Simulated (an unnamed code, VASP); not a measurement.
Two plane-wave programs on SbSCl

```
CELL_PARAMETERS angstrom
3.80349 0.00000 0.00000
-1.90175 3.29392 0.00000
0.00000 0.00000 30.03914
ATOMIC_POSITIONS crystal
Sb 0.33333 0.66667 0.30385
S 0.66667 0.33333 0.35449
Cl 0.66667 0.33333 0.24048
```

Alike in both runs: task single point; functional HSE06; k mesh 6 × 6 × 1; no spin polarisation.

```csv
,VASP,unnamed code
version,VASP 6.6.1,unnamed code
potentials or method,"VASP PAW PBE potentials, release 64 (Sb_d_GW, S, Cl)","plane waves, PAW"
plane-wave cutoff (eV),400,420
occupations,"gaussian, width 0.01 eV",fixed
valence electrons in the cell,28,28
```

|  | VASP | unnamed code | unnamed code less VASP |
| --- | --- | --- | --- |
| gap on the k mesh at the Fermi level (eV) | 2.33 | 2.32 | -0.008 |
| rms of the force components (eV/Å) | 0.087 | 0.083 | -0.0045 |

Atom by atom the forces differ by 0.007 eV/Å (rms over components). The unnamed code's warnings: stress exchange threshold loose, stress scf threshold loose.

Spin-orbit coupling is off throughout.

Run times:

|  | VASP | unnamed code |
| --- | --- | --- |
| wall time | not given | 6.2 min |
| run on | 1 core | 4 threads |
| processor | Intel Xeon Platinum 8488C (Sapphire Rapids) | Intel Xeon at 2.5 GHz (Skylake/Cascade Lake) |
| launch command | `mpirun -np 1 vasp_std > vasp.out` | `dft run input.yaml --threads 4 --pin off --max-ram 5529MiB --backend cpu --events-out ev --progress --plain --runs-dir out` |

Each time is that of a single run on a host shared with other jobs, which can slow it. A time includes anything else that the run computed. The unnamed code was a development build.
